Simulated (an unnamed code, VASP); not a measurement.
# Two plane-wave programs on WC

```
W C
1.0
     2.97572    0.00000    0.00000
    -1.48786    2.57705    0.00000
     0.00000    0.00000   11.02928
W C
4 4
Cartesian
  0.0000 1.7180 9.6822
  1.4879 0.8590 1.3471
  1.4879 0.8590 4.1676
  0.0000 1.7180 6.8617
  1.4879 0.8590 8.2720
  0.0000 0.0000 0.0000
  0.0000 1.7180 2.7573
  0.0000 0.0000 5.5146
```

Alike in both runs: functional PBE; k mesh 12 × 12 × 4; occupations gaussian, width 0.1 eV; no spin polarisation.

The unnamed code relaxed the structure, and its values are those at the end. VASP's run is a single point on that final structure, the one shown.

|  | VASP | unnamed code |
| --- | --- | --- |
| version | VASP 6.6.1 | unnamed code |
| potentials or method | VASP PAW PBE potentials, release 64 (W_sv, C) | scalar-relativistic, plane waves, PAW |
| plane-wave cutoff (eV) | 520 | 420 |
| valence electrons in the cell | 72 | 72 |

The unnamed code gave:

```
gap on the k mesh at the Fermi level (eV) : none
pressure (GPa)                            : 0.0
```

Q: Estimate VASP's values.

A: gap on the k mesh at the Fermi level (eV): none; pressure (GPa): 1.0.

A gap of «none» marks a metal or a gap that the smearing closes. With one functional, cell and mesh, what is left measures potentials, basis and numerics.

Spin-orbit coupling is off throughout.

Time and hardware:

- unnamed code: 74 s of wall time on 1 thread of an Arm Neoverse V1, started by `dft run input.yaml --threads 1 --pin off --max-ram 2560MiB --backend cpu --events-out ev --progress --plain --runs-dir out`.

Each time is that of a single run on a host shared with other jobs, which can slow it. The unnamed code's time covers its whole relaxation, of 6 steps. The unnamed code was a development build. These times show the scale of the cost.
